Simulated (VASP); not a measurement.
A run of VASP 6.6.1 is set up as follows.

The input INCAR:

```
SYSTEM = NaGa3Sb3
  PREC = Accurate
  ENCUT = 520
  EDIFF = 1E-6
  ISMEAR = 0
  SIGMA = 0.1
  LREAL = .False.
  LASPH = .True.
  NELM = 80
  ALGO = Fast
  ISIF = 2
  LWAVE = .False.
  LCHARG = .False.
  GGA = PE
  NBANDS = 74
```

KPOINTS

```
regular mesh
0
Gamma
  6 6 6
  0 0 0
```

POSCAR

```
NaGa3Sb3
1.0
    7.6857251144      0.0000000000      0.0000000000
    0.0000000000      7.6857251144      0.0000000000
    0.0000000000      0.0000000000      7.6857251144
Na Ga Sb
2 6 6
Direct
    0.5000000000      0.5000000000      0.5000000000
    0.0000000000      0.0000000000      0.0000000000
    0.5000000000      0.0000000000      0.7500000000
    0.7500000000      0.5000000000      0.0000000000
    0.0000000000      0.7500000000      0.5000000000
    0.5000000000      0.0000000000      0.2500000000
    0.2500000000      0.5000000000      0.0000000000
    0.0000000000      0.2500000000      0.5000000000
    0.0000000000      0.5000000000      0.7500000000
    0.7500000000      0.0000000000      0.5000000000
    0.5000000000      0.7500000000      0.0000000000
    0.0000000000      0.5000000000      0.2500000000
    0.2500000000      0.0000000000      0.5000000000
    0.5000000000      0.2500000000      0.0000000000
```

Potentials or basis: VASP PAW PBE potentials, release 64 (Na_pv, Ga_d, Sb).

Command:

```bash
$ cat potpaw_PBE.64/Na_pv/POTCAR potpaw_PBE.64/Ga_d/POTCAR potpaw_PBE.64/Sb/POTCAR > POTCAR
$ mpirun -np 1 vasp_std > vasp.out
```

(1) Estimate the band gap on the k mesh.

(2) Predict the pressure.

Answers

(1) zero (bands 61 and 62 overlap by 2.01 eV).

(2) 0.0 GPa.

Caveat: spin-orbit coupling is left out, which moves the levels of the heavy elements.

Timing: the PBE single point behind this (14 atoms in its input) took 19 min of wall time on one MPI rank of Intel Xeon 8481C. The host was shared with other jobs.
